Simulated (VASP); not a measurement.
# Sc (P6_3/mmc) in VASP: single point with PBE

Aim: the single point of Sc with PBE.

Program: VASP 6.6.1. These are calculated values, not measurements. Logs are shortened: lines on timing, memory, paths and dates and some standing lists are left out, and cuts for length are marked.

### 1 The cell of the first run

Symmetry: P6_3/mmc, No. 194, hexagonal system. The conventional cell has a = 3.248 Å, b = 3.248 Å, c = 5.197 Å, α = 90.00°, β = 90.00°, γ = 120.00°. Sc (site symmetry -6m2) has 12 Sc at 3.20 to 3.25 Å within 4.2 Å.

### 2 Single point, PBE, collinear spin

INCAR reads:

```
SYSTEM = Sc
ALGO = Normal
EDIFF = 1E-6
ENCUT = 500
GGA = PE
GGA_COMPAT = .FALSE.
ISIF = 2
ISMEAR = 0
ISPIN = 2
LASPH = .TRUE.
LCHARG = .FALSE.
LMAXMIX = 4
LORBIT = 11
LREAL = .FALSE.
LWAVE = .FALSE.
MAGMOM = 0.65 -0.65
NBANDS = 22
NELM = 200
NUPDOWN = 0.0
PREC = Accurate
SIGMA = 0.1
```

KPOINTS reads:

```
k-points
0
G
  2 2 1
  0 0 0
```

POSCAR reads:

```
Sc
1.0
    3.2480454481      0.0000000000      0.0000000000
   -1.6240227241      2.8128898707      0.0000000000
    0.0000000000      0.0000000000      5.1968727170
Sc
2
Direct
    0.3333333333      0.6666666667      0.2500000000
    0.6666666667      0.3333333333      0.7500000000
```

Potentials or basis: VASP PAW PBE potentials, release 64 (Sc_sv).

Command:

```console
$ cat potpaw_PBE.64/Sc_sv/POTCAR > POTCAR
$ mpirun -np 1 vasp_std > vasp.out
```

OUTCAR:

```text
SYSTEM = Sc
   EDIFF = 1E-6
   ENCUT = 500
   GGA = PE
   ISIF = 2
   ISMEAR = 0
   ISPIN = 2
   LASPH = .TRUE.
   LORBIT = 11
   LREAL = .FALSE.
   NELM = 200
   NUPDOWN = 0.0
   PREC = Accurate

 ion  position               nearest neighbor table
   1  0.333  0.667  0.250-   2 3.20   2 3.20   2 3.20   2 3.20   2 3.20   2 3.20
   2  0.667  0.333  0.750-   1 3.20   1 3.20   1 3.20   1 3.20   1 3.20   1 3.20

  LATTYP: Found a hexagonal cell.
 ALAT       =     3.2480454481
 C/A-ratio  =     1.6000000000

  Lattice vectors:

 A1 = (   3.2480454481,   0.0000000000,   0.0000000000)
 A2 = (  -1.6240227241,   2.8128898707,   0.0000000000)
 A3 = (   0.0000000000,   0.0000000000,   5.1968727170)

Analysis of symmetry for initial positions (statically):
=====================================================================
 Subroutine PRICEL returns:
 Original cell was already a primitive cell.

 Routine SETGRP: Setting up the symmetry group for a
 hexagonal supercell.

 Subroutine GETGRP returns: Found 24 space group operations
 (whereof 12 operations were pure point group operations)
 out of a pool of 24 trial point group operations.

The static configuration has the point symmetry D_3d.
 The point group associated with its full space group is D_6h.

Analysis of symmetry for dynamics (positions and initial velocities):
=====================================================================
 Subroutine PRICEL returns:
 Original cell was already a primitive cell.

 Routine SETGRP: Setting up the symmetry group for a
 hexagonal supercell.

 Subroutine GETGRP returns: Found 24 space group operations
 (whereof 12 operations were pure point group operations)
 out of a pool of 24 trial point group operations.

The dynamic configuration has the point symmetry D_3d.
 The point group associated with its full space group is D_6h.

Analysis of structural, dynamic, and magnetic symmetry:
=====================================================================
 Subroutine PRICEL returns:
 Original cell was already a primitive cell.

 Routine SETGRP: Setting up the symmetry group for a
 hexagonal supercell.

 Subroutine GETGRP returns: Found 24 space group operations
 (whereof 12 operations were pure point group operations)
 out of a pool of 24 trial point group operations.

The overall configuration has the point symmetry D_3d.
 The point group associated with its full space group is D_6h.

 Subroutine INISYM returns: Found 24 space group operations
 (whereof 12 operations are pure point group operations),
 and found     1 'primitive' translations

----------------------------------------------------------------------------------------

                                     Primitive cell

  volume of cell :      47.4807

  direct lattice vectors                    reciprocal lattice vectors
     3.248045448  0.000000000  0.000000000     0.307877465  0.177753138  0.000000000
    -1.624022724  2.812889871  0.000000000     0.000000000  0.355506275  0.000000000
     0.000000000  0.000000000  5.196872717     0.000000000  0.000000000  0.192423416

  length of vectors
     3.248045448  3.248045448  5.196872717     0.355506275  0.355506275  0.192423416

  position of ions in fractional coordinates (direct lattice)
     0.333333333  0.666666667  0.250000000
     0.666666667  0.333333333  0.750000000

  ion indices of the primitive-cell ions
   primitive index   ion index
                 1           1
                 2           2

----------------------------------------------------------------------------------------

 KPOINTS: k-points

Automatic generation of k-mesh.
 Grid dimensions read from file:
 generate k-points for:    2    2    1

 Generating k-lattice:

  Cartesian coordinates                     Fractional coordinates (reciprocal lattice)
     0.153938733  0.088876569  0.000000000     0.500000000  0.000000000  0.000000000
     0.000000000  0.177753138  0.000000000     0.000000000  0.500000000  0.000000000
     0.000000000  0.000000000  0.192423416     0.000000000  0.000000000  1.000000000

  Length of vectors
     0.177753138  0.177753138  0.192423416

  Shift w.r.t. Gamma in fractional coordinates (k-lattice)
     0.000000000  0.000000000  0.000000000

 Subroutine IBZKPT returns following result:
 ===========================================

 Found      2 irreducible k-points:

 Following reciprocal coordinates:
            Coordinates               Weight
  0.000000  0.000000  0.000000      1.000000
  0.500000 -0.000000  0.000000      3.000000
   k-points           NKPTS =      2   k-points in BZ     NKDIM =      2   number of bands    NBANDS=     22
   number of dos      NEDOS =    301   number of ions     NIONS =      2
   total plane-waves  NPLWV =  23040
   dimension x,y,z NGX =    24 NGY =   24 NGZ =   40
   dimension x,y,z NGXF=    48 NGYF=   48 NGZF=   80
   ions per type =               2
   NGX,Y,Z   is equivalent  to a cutoff of  12.28, 12.28, 12.80 a.u.
   NGXF,Y,Z  is equivalent  to a cutoff of  24.57, 24.57, 25.59 a.u.
 SYSTEM =  Sc
   PREC   = accura    normal or accurate (medium, high low for compatibility)
   ISTART =      0    job   : 0-new  1-cont  2-samecut
   ICHARG =      2    charge: 1-file 2-atom 10-const
   ISPIN  =      2    spin polarized calculation?
   LNONCOLLINEAR =      F non collinear calculations
   LSORBIT =      F    spin-orbit coupling
   LASPH  =      T    aspherical Exc in radial PAW
   ENCUT  =  500.0 eV  36.75 Ry    6.06 a.u.   5.92  5.92  9.48*2*pi/ulx,y,z
   NELM   =    200;   NELMIN=  2; NELMDL= -5     # of ELM steps
   EDIFF  = 0.1E-05   stopping-criterion for ELM
   LREAL  =      F    real-space projection
   EDIFFG = 0.1E-04   stopping-criterion for IOM
   NSW    =      0    number of steps for IOM
   IBRION =     -1    ionic relax: 0-MD 1-quasi-New 2-CG
   NFREE  =      0    steps in history (QN), initial steepest desc. (CG)
   ISIF   =      2    stress and relaxation
   ISYM   =      2    0-nonsym 1-usesym 2-fastsym
   POTIM  = 0.5000    time-step for ionic-motion
   TEBEG  =    0.0;   TEEND  =   0.0 temperature during run
   PSTRESS=    0.0 pullay stress
   NELECT =      22.0000    total number of electrons
   NUPDOWN=       0.0000    fix difference up-down
   EMIN   =  10.00;   EMAX   =-10.00  energy-range for DOS
   EFERMI =   0.00;   METHOD = LEGACY
   ISMEAR =     0;   SIGMA  =   0.10  broadening in eV -4-tet -1-fermi 0-gaus
   EFERMI_NEDOS =   21; number of points for ismear=-14 and -15
   IALGO  =     38    algorithm
   IMIX   =      4    mixing-type and parameters
     AMIX     =   0.40;   BMIX     =  1.00
     AMIX_MAG =   1.60;   BMIX_MAG =  1.00
  volume/ion in A,a.u.               =      23.74       160.21
  Fermi-wavevector in a.u.,A,eV,Ry     =   1.266806  2.393916 21.834592  1.604797
  Thomas-Fermi vector in A             =   2.399987
   LORBIT       =     11    0 simple, 1 ext, 2 COOP (PROOUT), +10 PAW based schemes
   GGA     = PE    functional components
   LHFCALC =     F    Hartree Fock is set to
   AEXX    =    0.0000 exact exchange contribution
   IVDW    =     0    specifies the selected vdW correction
   LEPSILON=     F    determine dielectric tensor
   LRPA    =     F    only Hartree local field effects (RPA)
 spin polarized calculation
 Gauss-broadening in eV      SIGMA  =   0.10
  energy-cutoff  :      500.00
  volume of cell :       47.48
 maximum number of plane-waves:      1216
 NGX is ok and might be reduce to    24

 number of electron      21.9999996 magnetization       0.0000000

 number of electron      21.9999996 magnetization      -0.0000000

 Free energy of the ion-electron system (eV)
  ---------------------------------------------------
  ext. energy  EPLUGINS =         0.00000000
  ---------------------------------------------------
  free energy    TOTEN  =       -13.29497187 eV

  energy without entropy =      -13.25640629  energy(sigma->0) =      -13.27568908

 E-fermi :   3.6426     XC(G=0): -10.0001

 val. band max:        3.1773994054   @ k =   0.5000  -0.0000   0.0000
 cond. band min:       3.6730749635   @ k =   0.5000  -0.0000   0.0000
 fundamental gap:      0.4956755581
 Fermi energy:         3.6426179441

 spin component 1

 k-point     1 :       0.0000    0.0000    0.0000
  band No.  band energies     occupation
      1     -45.2708      1.00000
      2     -45.1945      1.00000
      3     -24.2044      1.00000
      4     -23.7332      1.00000
      5     -23.7059      1.00000
      6     -23.7059      1.00000
[... 14 lines left out ...]
     21      11.1624      0.00000
     22      16.2583      0.00000

 k-point     2 :       0.5000   -0.0000    0.0000
  band No.  band energies     occupation
      1     -45.2026      1.00000
      2     -45.1778      1.00000
      3     -24.0341      1.00000
      4     -23.9989      1.00000
      5     -23.9545      1.00000
      6     -23.8474      1.00000
[... 14 lines left out ...]
     21      11.7202      0.00000
     22      11.9304      0.00000
 Fermi energy:         3.6426179441

 spin component 2

 k-point     1 :       0.0000    0.0000    0.0000
  band No.  band energies     occupation
      1     -45.2708      1.00000
      2     -45.1945      1.00000
      3     -24.2044      1.00000
      4     -23.7332      1.00000
      5     -23.7059      1.00000
      6     -23.7059      1.00000
[... 14 lines left out ...]
     21      11.1624      0.00000
     22      16.2583      0.00000

 k-point     2 :       0.5000   -0.0000    0.0000
  band No.  band energies     occupation
      1     -45.2026      1.00000
      2     -45.1778      1.00000
      3     -24.0341      1.00000
      4     -23.9989      1.00000
      5     -23.9545      1.00000
      6     -23.8474      1.00000
[... 14 lines left out ...]
     21      11.7202      0.00000
     22      11.9304      0.00000

------------------------ aborting loop because EDIFF is reached ----------------------------------------

  FORCE on cell =-STRESS in cart. coord.  units (eV):
  Direction    XX          YY          ZZ          XY          YZ          ZX
  --------------------------------------------------------------------------------------
  -------------------------------------------------------------------------------------
  Total       -1.4984463     -1.4984463     -3.6058483      0.0000000      0.0000000      0.0000000
  in kB      -50.5632352    -50.5632352   -121.6749369      0.0000000      0.0000000      0.0000000
  external PRESSURE =     -74.2671357 kB  Pullay stress =       0.0000000 kB

 VOLUME and BASIS-vectors are now :
 -----------------------------------------------------------------------------
  energy-cutoff  :      500.00
  volume of cell :       47.48
      direct lattice vectors                 reciprocal lattice vectors
     3.248045448  0.000000000  0.000000000     0.307877465  0.177753138  0.000000000
    -1.624022724  2.812889871  0.000000000     0.000000000  0.355506275  0.000000000
     0.000000000  0.000000000  5.196872717     0.000000000  0.000000000  0.192423416

 POSITION                                       TOTAL-FORCE (eV/Angst)
 -----------------------------------------------------------------------------------
     -0.00000      1.87526      1.29922         0.000000     -0.000000      0.000000
      1.62402      0.93763      3.89765        -0.000000      0.000000      0.000000
 -----------------------------------------------------------------------------------
    total drift:                               -0.000000      0.000000     -0.000000

  FREE ENERGIE OF THE ION-ELECTRON SYSTEM (eV)
  ---------------------------------------------------
  free  energy   TOTEN  =       -13.2949718658 eV

  energy  without entropy=      -13.2564062858  energy(sigma->0) =      -13.27568908

 total charge

# of ion       s       p       d       tot
------------------------------------------
    1        2.272   6.042   1.155   9.468
    2        2.272   6.042   1.155   9.468
--------------------------------------------------
tot          4.544  12.083   2.310  18.937

 magnetization (x)

# of ion       s       p       d       tot
------------------------------------------
    1        0.000   0.000   0.000   0.000
    2       -0.000  -0.000  -0.000  -0.000
--------------------------------------------------
tot          0.000   0.000   0.000   0.000
```

Wall time 12 s (1 thread of Intel Xeon 8481C, shared host); peak memory 0.17 GiB.

What came out:

```
Free energy                                           : -13.2950 eV
Pressure                                              : -7.4 GPa
Net moment                                            : 0.00 μB per cell
Valence electrons inside the program's atomic spheres : Sc 9.47
```

Caveat: the k points lie up to 1.21 Å⁻¹ apart, too coarse for converged energies, forces and pressures; the total moment is fixed, so each spin has its own Fermi level.
